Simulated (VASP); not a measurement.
## K3Ge: single point with PBE

The system is K3Ge.

```
K Ge
1.0
     4.33391    0.00000    0.00000
    -2.16695    3.75327    0.00000
     0.00000    0.00000   13.02622
K Ge
3 1
Cartesian
  0.0000 2.5022 2.3399
  0.0000 0.0000 6.5131
  0.0000 2.5022 10.6863
  0.0000 0.0000 0.0000
```

The cell was generated, and may not be a known phase.

```
Program             : VASP 6.6.1
Task                : single point
Functional          : PBE
Potentials or basis : VASP PAW PBE potentials, release 64 (K_sv, Ge_d)
Cutoff              : 500 eV
k mesh              : 12 × 12 × 4
Occupations         : gaussian, width 0.1 eV
Spin                : no spin polarisation
```

```json
{
  "Pressure": "0.0 GPa",
  "Band gap on the k mesh": "zero (an odd number of electrons rules out a gap without spin polarisation)"
}
```

Levels at points of the mesh, in eV from the Fermi level:
```tsv
k point	band 17	band 18	band 19	band 20	band 21	band 22	band 23	band 24	band 25	band 26
(0.00, 0.00, 0.00)	-14.54	-7.61	-1.83	-1.56	0.32	0.72	1.75	1.75	3.35	3.90
(0.50, 0.00, 0.00)	-14.56	-7.01	-1.35	-0.11	0.72	0.92	1.04	1.34	2.07	2.59
(0.00, 0.00, 0.50)	-14.54	-7.61	-2.02	-1.02	-0.56	1.75	1.75	1.80	2.33	4.44
(0.50, 0.00, 0.50)	-14.56	-7.01	-1.35	-0.13	0.77	0.89	1.04	1.44	1.89	2.71
```

It took 5.3 min on 1 thread of Intel Xeon 8481C, with other jobs on the host, peak memory 0.48 GiB.
